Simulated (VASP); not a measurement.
Input of a VASP 6.6.1 run:

INCAR

```
SYSTEM = Rh
PREC = Accurate
ENCUT = 600
EDIFF = 1E-8
ISMEAR = -1
SIGMA = 0.05
LREAL = .FALSE.
LASPH = .TRUE.
NELM = 80
ALGO = Normal
ISIF = 3
LWAVE = .FALSE.
LCHARG = .TRUE.
GGA = PS
NBANDS = 14
IBRION = 6
NFREE = 2
POTIM = 0.015
NSW = 1
```

File KPOINTS:

```
regular mesh
0
G
  9 9 9
  0 0 0
```

POSCAR

```
Rh
1.0
    0.0000000000      1.8978500000      1.8978500000
    1.8978500000      0.0000000000      1.8978500000
    1.8978500000      1.8978500000      0.0000000000
Rh
1
Direct
    0.0000000000      0.0000000000      0.0000000000
```

Potentials or basis: VASP PAW PBE potentials, release 64 (Rh_pv).

Launch:

```console
$ cat potpaw_PBE.64/Rh_pv/POTCAR > POTCAR
$ mpirun -np 1 vasp_std > vasp.out
```

**Question.** Predict the elastic constants C11, C12, C44.

**Answer.** 468, 183, 216 GPa.

**Question.** Predict the Voigt bulk modulus.

**Answer.** 278 GPa.

Clamped-ion elastic tensor (GPa):
```
468 183 183   0   0   0
183 468 183   0   0   0
183 183 468   0   0   0
  0   0   0 216   0   0
  0   0   0   0 216   0
  0   0   0   0   0 216
```

Pressure term: the cell is under a tension of 3.7 GPa (a pressure of −3.7 GPa), the mean of the first three numbers on the first "in kB" line of OUTCAR. VASP's IBRION = 6 tables leave the pressure out of the nine constants of the upper-left block (C11, C12, …, C33). This is a convention, and it matters only for a stressed cell: the moduli and the test of stability need the slopes of stress against strain, which include it. So 3.7 GPa was taken from those nine, and the others, such as C44, are unchanged. That makes C11 468 GPa in place of 472, and the Voigt bulk modulus 278 GPa in place of 282.

Caveat: the cell is under stress, which shifts elastic constants; the PAW data sets were made with another functional, which shifts forces and pressure a little.

Timing: the PBEsol elastic-constant run behind this took 5.2 min (wall time) on one MPI rank of Intel Xeon 6975P-C. The host was shared with other jobs.
